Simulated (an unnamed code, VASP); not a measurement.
Na2CrCuC6N6 in VASP and in the unnamed code

```
Na Cr Cu C N
1.0
     0.00000    5.34048    5.34048
     5.34048    0.00000    5.34048
     5.34048    5.34048    0.00000
Na Cr Cu C N
2 1 1 6 6
Direct
  0.25000 0.25000 0.25000
  0.75000 0.75000 0.75000
  0.00000 0.00000 0.00000
  0.50000 0.50000 0.50000
  0.81156 0.18844 0.18844
  0.18844 0.81156 0.18844
  0.18844 0.18844 0.81156
  0.18844 0.81156 0.81156
  0.81156 0.18844 0.81156
  0.81156 0.81156 0.18844
  0.70162 0.29838 0.29838
  0.29838 0.70162 0.29838
  0.29838 0.29838 0.70162
  0.29838 0.70162 0.70162
  0.70162 0.29838 0.70162
  0.70162 0.70162 0.29838
```

Alike in both runs: functional PBE; k mesh 4 × 4 × 4; occupations gaussian, width 0.1 eV; collinear spin.

The unnamed code relaxed the structure, and its values are those at the end. VASP's run is a single point on that final structure, the one shown.

|  | VASP | unnamed code |
| --- | --- | --- |
| version | VASP 6.6.1 | unnamed code |
| potentials or method | VASP PAW PBE potentials, release 64 (Na_pv, Cr_pv, Cu, C, N) | scalar-relativistic, plane waves, PAW |
| plane-wave cutoff (eV) | 520 | 420 |
| valence electrons in the cell | 91 | 105 |

|  | VASP | unnamed code | unnamed code less VASP |
| --- | --- | --- | --- |
| gap on the k mesh at the Fermi level (eV) | none | none | - |
| pressure (GPa) | 0.5 | 0.1 | -0.34 |
| rms of the force components (eV/Å) | 0.191 | 0.006 | -0.1852 |
| net moment per atom (μB) | 0.19 | 0.19 | 0.000 |
| size of the moment on the site where the two differ most (μB) | 2.19 | 1.81 | -0.388 |

Site moments also hang on the region over which each program counts them. A gap of «none» marks a metal or a gap that the smearing closes. One of these differences is far larger than is usual between the two programs; its cause wasn't traced. VASP's potentials hold 91 valence electrons a cell and the unnamed code's 105, so a difference there can come from the potentials and not from the codes.

Noted on VASP's run: the standard files for N, O and F lose accuracy on very short bonds.

Run times:

- unnamed code: 258 s of wall time on 1 thread of an Intel Xeon Platinum 8175M (Skylake/Cascade Lake), started by `dft run input.yaml --threads 1 --pin off --max-ram 2560MiB --backend cpu --events-out ev --progress --plain --runs-dir out`.

Each time is that of a single run on a host shared with other jobs, which can slow it. The unnamed code's time covers its whole relaxation, of 7 steps. The unnamed code was a development build. These times show the scale of the cost.
